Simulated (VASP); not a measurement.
# Na4BI (Immm) in VASP: a series of runs

Runs on Na4BI. Level: PBE. Tasks: single point.

All numbers are computed with VASP 6.6.1; they aren't measurements. Logs are shortened: lines on timing, memory, paths and dates and some standing lists are left out, and cuts for length are marked.

## Step 1: The cell of the first run

It takes space group Immm (No. 71, orthorhombic). The conventional cell has a = 6.681 Å, b = 6.752 Å, c = 7.083 Å, α = 90.00°, β = 90.00°, γ = 90.00°. Within 3.2 Å of Na (site symmetry m) lie 1 B at 2.46 Å and 2 Na at 2.71 to 2.79 Å and 1 I at 2.95 Å. Within 3.2 Å of B (site symmetry mmm) lie 4 Na at 2.46 Å. I (site symmetry mmm) has 12 Na at 2.95 to 3.86 Å and 2 B at 3.54 Å within 3.9 Å.

The cell was generated, and may not be a known phase.

## Step 2: Single point, PBE

INCAR reads:

```
PREC = Accurate ; ENCUT = 520
EDIFF = 1E-6 ; ISMEAR = 0
SIGMA = 0.1 ; LREAL = F
LASPH = T ; NELM = 100
ALGO = Normal ; ISIF = 2
LWAVE = F ; LCHARG = F
GGA = PE ; NBANDS = 28
```

KPOINTS reads:

```
regular mesh
0
Gamma
  4 4 4
```

POSCAR reads:

```
Na4BI
1.0
   -3.3404758500      3.3760448000      3.5416319400
    3.3404758500     -3.3760448000      3.5416319400
    3.3404758500      3.3760448000     -3.5416319400
Na B I
4 1 1
Direct
    0.4962757400      0.1967492200      0.2995265200
    0.1027773000      0.8032507800      0.2995265200
    0.8972227000      0.1967492200      0.7004734800
    0.5037242600      0.8032507800      0.7004734800
    0.0000000000      0.0000000000      0.0000000000
    0.5000000000      0.5000000000      0.0000000000
```

Potentials or basis: VASP PAW PBE potentials, release 64 (Na_pv, B, I).

The run is started by

```bash
> cat potpaw_PBE.64/Na_pv/POTCAR potpaw_PBE.64/B/POTCAR potpaw_PBE.64/I/POTCAR > POTCAR
> mpirun -np 1 vasp_std > vasp.out
```

OUTCAR:

```text
PREC = Accurate
   ENCUT = 520
   EDIFF = 1E-6
   ISMEAR = 0
   LREAL = F
   LASPH = T
   NELM = 100
   ISIF = 2
   GGA = PE

 ion  position               nearest neighbor table
   1  0.496  0.197  0.300-   5 2.46   3 2.71   2 2.79   6 2.95
   2  0.103  0.803  0.300-   5 2.46   4 2.71   1 2.79   6 2.95
   3  0.897  0.197  0.700-   5 2.46   1 2.71   4 2.79   6 2.95
   4  0.504  0.803  0.700-   5 2.46   2 2.71   3 2.79   6 2.95
   5  0.000  0.000  0.000-   1 2.46   2 2.46   3 2.46   4 2.46
   6  0.500  0.500  0.000-   2 2.95   1 2.95   4 2.95   3 2.95

  LATTYP: Found a body centered orthorhombic cell.
 ALAT       =     6.6809517000
 B/A-ratio  =     1.0106478692
 C/A-ratio  =     1.0602177950

  Lattice vectors:

 A1 = (  -3.3404758500,   3.3760448000,   3.5416319400)
 A2 = (   3.3404758500,  -3.3760448000,   3.5416319400)
 A3 = (   3.3404758500,   3.3760448000,  -3.5416319400)

Analysis of symmetry for initial positions (statically):
=====================================================================
 Subroutine PRICEL returns:
 Original cell was already a primitive cell.

 Routine SETGRP: Setting up the symmetry group for a
 body centered orthorhombic supercell.

 Subroutine GETGRP returns: Found  8 space group operations
 (whereof  8 operations were pure point group operations)
 out of a pool of  8 trial point group operations.

The static configuration has the point symmetry D_2h.

Analysis of symmetry for dynamics (positions and initial velocities):
=====================================================================
 Subroutine PRICEL returns:
 Original cell was already a primitive cell.

 Routine SETGRP: Setting up the symmetry group for a
 body centered orthorhombic supercell.

 Subroutine GETGRP returns: Found  8 space group operations
 (whereof  8 operations were pure point group operations)
 out of a pool of  8 trial point group operations.

The dynamic configuration has the point symmetry D_2h.

 Subroutine INISYM returns: Found  8 space group operations
 (whereof  8 operations are pure point group operations),
 and found     1 'primitive' translations

----------------------------------------------------------------------------------------

                                     Primitive cell

  volume of cell :     159.7644

  direct lattice vectors                    reciprocal lattice vectors
    -3.340475850  3.376044800  3.541631940     0.000000000  0.148102300  0.141177855
     3.340475850 -3.376044800  3.541631940     0.149679274  0.000000000  0.141177855
     3.340475850  3.376044800 -3.541631940     0.149679274  0.148102300  0.000000000

  length of vectors
     5.924492737  5.924492737  5.924492737     0.204610552  0.205754883  0.210566323

  position of ions in fractional coordinates (direct lattice)
     0.496275740  0.196749220  0.299526520
     0.102777300  0.803250780  0.299526520
     0.897222700  0.196749220  0.700473480
     0.503724260  0.803250780  0.700473480
     0.000000000  0.000000000  0.000000000
     0.500000000  0.500000000  0.000000000

  ion indices of the primitive-cell ions
   primitive index   ion index
                 1           1
                 2           2
                 3           3
                 4           4
                 5           5
                 6           6

----------------------------------------------------------------------------------------

 KPOINTS: regular mesh

Automatic generation of k-mesh.
 Grid dimensions read from file:
 generate k-points for:    4    4    4

 Generating k-lattice:

  Cartesian coordinates                     Fractional coordinates (reciprocal lattice)
     0.000000000  0.037025575  0.035294464     0.250000000  0.000000000  0.000000000
     0.037419818  0.000000000  0.035294464     0.000000000  0.250000000  0.000000000
     0.037419818  0.037025575  0.000000000     0.000000000  0.000000000  0.250000000

  Length of vectors
     0.051152638  0.051438721  0.052641581

  Shift w.r.t. Gamma in fractional coordinates (k-lattice)
     0.000000000  0.000000000  0.000000000

 Subroutine IBZKPT returns following result:
 ===========================================

 Found     18 irreducible k-points:

 Following reciprocal coordinates:
            Coordinates               Weight
  0.000000  0.000000  0.000000      1.000000
  0.250000 -0.000000  0.000000      4.000000
  0.500000 -0.000000  0.000000      2.000000
 -0.000000  0.250000  0.000000      4.000000
  0.250000  0.250000  0.000000      8.000000
  0.500000  0.250000  0.000000      8.000000
[... 10 lines left out ...]
 -0.250000 -0.250000  0.250000      2.000000
  0.500000  0.500000  0.500000      1.000000
   k-points           NKPTS =     18   k-points in BZ     NKDIM =     18   number of bands    NBANDS=     28
   number of dos      NEDOS =    301   number of ions     NIONS =      6
   total plane-waves  NPLWV = 110592
   dimension x,y,z NGX =    48 NGY =   48 NGZ =   48
   dimension x,y,z NGXF=    96 NGYF=   96 NGZF=   96
   ions per type =               4   1   1
   NGX,Y,Z   is equivalent  to a cutoff of  13.47, 13.47, 13.47 a.u.
   NGXF,Y,Z  is equivalent  to a cutoff of  26.94, 26.94, 26.94 a.u.
 SYSTEM =  unknown system
   PREC   = accura    normal or accurate (medium, high low for compatibility)
   ISTART =      0    job   : 0-new  1-cont  2-samecut
   ICHARG =      2    charge: 1-file 2-atom 10-const
   ISPIN  =      1    spin polarized calculation?
   LNONCOLLINEAR =      F non collinear calculations
   LSORBIT =      F    spin-orbit coupling
   LASPH  =      T    aspherical Exc in radial PAW
   ENCUT  =  520.0 eV  38.22 Ry    6.18 a.u.  11.02 11.02 11.02*2*pi/ulx,y,z
   NELM   =    100;   NELMIN=  2; NELMDL= -5     # of ELM steps
   EDIFF  = 0.1E-05   stopping-criterion for ELM
   LREAL  =      F    real-space projection
   EDIFFG = 0.1E-04   stopping-criterion for IOM
   NSW    =      0    number of steps for IOM
   IBRION =     -1    ionic relax: 0-MD 1-quasi-New 2-CG
   NFREE  =      0    steps in history (QN), initial steepest desc. (CG)
   ISIF   =      2    stress and relaxation
   ISYM   =      2    0-nonsym 1-usesym 2-fastsym
   POTIM  = 0.5000    time-step for ionic-motion
   TEBEG  =    0.0;   TEEND  =   0.0 temperature during run
   PSTRESS=    0.0 pullay stress
   NELECT =      38.0000    total number of electrons
   NUPDOWN=      -1.0000    fix difference up-down
   EMIN   =  10.00;   EMAX   =-10.00  energy-range for DOS
   EFERMI =   0.00;   METHOD = LEGACY
   ISMEAR =     0;   SIGMA  =   0.10  broadening in eV -4-tet -1-fermi 0-gaus
   EFERMI_NEDOS =   21; number of points for ismear=-14 and -15
   IALGO  =     38    algorithm
   IMIX   =      4    mixing-type and parameters
     AMIX     =   0.40;   BMIX     =  1.00
     AMIX_MAG =   1.60;   BMIX_MAG =  1.00
  volume/ion in A,a.u.               =      26.63       179.69
  Fermi-wavevector in a.u.,A,eV,Ry     =   1.014322  1.916792 13.998355  1.028850
  Thomas-Fermi vector in A             =   2.147543
   LORBIT       =      0    0 simple, 1 ext, 2 COOP (PROOUT), +10 PAW based schemes
   GGA     = PE    functional components
   LHFCALC =     F    Hartree Fock is set to
   AEXX    =    0.0000 exact exchange contribution
   IVDW    =     0    specifies the selected vdW correction
   LEPSILON=     F    determine dielectric tensor
   LRPA    =     F    only Hartree local field effects (RPA)
 non-spin polarized calculation
 Gauss-broadening in eV      SIGMA  =   0.10
  energy-cutoff  :      520.00
  volume of cell :      159.76
 maximum number of plane-waves:      4338
 NGX is ok and might be reduce to    48

 number of electron      38.0000008 magnetization

 Free energy of the ion-electron system (eV)
  ---------------------------------------------------
  ext. energy  EPLUGINS =         0.00000000
  ---------------------------------------------------
  free energy    TOTEN  =        -9.97429399 eV

  energy without entropy =       -9.95146707  energy(sigma->0) =       -9.96288053

 E-fermi :   2.3457     XC(G=0):  -7.7037

 val. band max:        2.3395028586   @ k =  -0.0000   0.5000   0.0000
 cond. band min:       2.3799596335   @ k =  -0.2500  -0.2500   0.2500
 fundamental gap:      0.0404567749
 Fermi energy:         2.3457330177

 k-point     1 :       0.0000    0.0000    0.0000
  band No.  band energies     occupation
      1     -22.7364      2.00000
      2     -22.7063      2.00000
      3     -22.6445      2.00000
      4     -22.6394      2.00000
      5     -22.5977      2.00000
      6     -22.5915      2.00000
[... 20 lines left out ...]
     27       7.9056      0.00000
     28       8.3273      0.00000

 k-point     2 :       0.2500   -0.0000    0.0000
  band No.  band energies     occupation
      1     -22.7332      2.00000
      2     -22.7031      2.00000
      3     -22.6434      2.00000
      4     -22.6384      2.00000
      5     -22.6014      2.00000
      6     -22.5944      2.00000
[... 20 lines left out ...]
     27       7.6640      0.00000
     28       8.3806      0.00000

 k-point     3 :       0.5000   -0.0000    0.0000
  band No.  band energies     occupation
      1     -22.7303      2.00000
      2     -22.6994      2.00000
      3     -22.6423      2.00000
      4     -22.6370      2.00000
      5     -22.6046      2.00000
      6     -22.5950      2.00000
[... 20 lines left out ...]
     27       7.1389      0.00000
     28       7.8182      0.00000

 k-point     4 :      -0.0000    0.2500    0.0000
  band No.  band energies     occupation
      1     -22.7364      2.00000
      2     -22.7063      2.00000
      3     -22.6444      2.00000
      4     -22.6377      2.00000
      5     -22.5985      2.00000
      6     -22.5852      2.00000
[... 392 lines left out ...]
     27       7.2569      0.00000
     28       8.6804      0.00000

 k-point    17 :      -0.2500   -0.2500    0.2500
  band No.  band energies     occupation
      1     -22.7363      2.00000
      2     -22.7061      2.00000
      3     -22.6443      2.00000
      4     -22.6355      2.00000
      5     -22.6094      2.00000
      6     -22.5849      2.00000
[... 20 lines left out ...]
     27       7.9628      0.00000
     28       8.4242      0.00000

 k-point    18 :       0.5000    0.5000    0.5000
  band No.  band energies     occupation
      1     -22.7399      2.00000
      2     -22.7033      2.00000
      3     -22.6490      2.00000
      4     -22.6374      2.00000
      5     -22.6168      2.00000
      6     -22.5743      2.00000
[... 20 lines left out ...]
     27       7.5098      0.00000
     28       8.0611      0.00000

------------------------ aborting loop because EDIFF is reached ----------------------------------------

  FORCE on cell =-STRESS in cart. coord.  units (eV):
  Direction    XX          YY          ZZ          XY          YZ          ZX
  --------------------------------------------------------------------------------------
  -------------------------------------------------------------------------------------
  Total       -0.7622131      9.0155320      5.4917501      0.0000000      0.0000000      0.0000000
  in kB       -7.6437604     90.4111486     55.0733369      0.0000000      0.0000000      0.0000000
  external PRESSURE =      45.9469084 kB  Pullay stress =       0.0000000 kB

 VOLUME and BASIS-vectors are now :
 -----------------------------------------------------------------------------
  energy-cutoff  :      520.00
  volume of cell :      159.76
      direct lattice vectors                 reciprocal lattice vectors
    -3.340475850  3.376044800  3.541631940     0.000000000  0.148102300  0.141177855
     3.340475850 -3.376044800  3.541631940     0.149679274  0.000000000  0.141177855
     3.340475850  3.376044800 -3.541631940     0.149679274  0.148102300  0.000000000

 POSITION                                       TOTAL-FORCE (eV/Angst)
 -----------------------------------------------------------------------------------
      0.00000      2.02243      1.39363         0.000000     -0.053784      0.673973
      3.34048     -1.35361      2.14801        -0.000000     -0.053784     -0.673973
      0.00000      4.72966      1.39363         0.000000      0.053784      0.673973
      3.34048      1.35361      2.14801        -0.000000      0.053784     -0.673973
      0.00000      0.00000      0.00000        -0.000000     -0.000000     -0.000000
      0.00000      0.00000      3.54163        -0.000000     -0.000000      0.000000
 -----------------------------------------------------------------------------------
    total drift:                                0.000000     -0.000000      0.000000

  FREE ENERGIE OF THE ION-ELECTRON SYSTEM (eV)
  ---------------------------------------------------
  free  energy   TOTEN  =        -9.9742939863 eV

  energy  without entropy=       -9.9514670665  energy(sigma->0) =       -9.96288053
```

Run time: 2.8 min. Hardware: 1 thread of Oxide Virtual Turin-like, shared host; peak memory 0.31 GiB.

What came out:

| Quantity | Value |
| --- | --- |
| Free energy | -9.9743 eV |
| Pressure | 4.6 GPa |
| Largest force | 0.676 eV/Å |
| Band gap on the k mesh | zero (bands 19 and 20 overlap by 0.26 eV) |

Forces on the atoms (eV/Å):
```
Na   0.000 -0.054  0.674
Na   0.000 -0.054 -0.674
Na   0.000  0.054  0.674
Na   0.000  0.054 -0.674
B    0.000  0.000  0.000
I    0.000  0.000  0.000
```

Stress tensor (GPa, compression positive):
```
-0.76  0.00  0.00
 0.00  9.04  0.00
 0.00  0.00  5.51
```

Caveat: the stress differs along the axes, from -1 to 9 GPa; spin-orbit coupling is left out, which moves the levels of the heavy elements.

(Part 1 of 2 ends here.)

The gap in the log of VASP goes by the Fermi energy; the results here count the filled bands.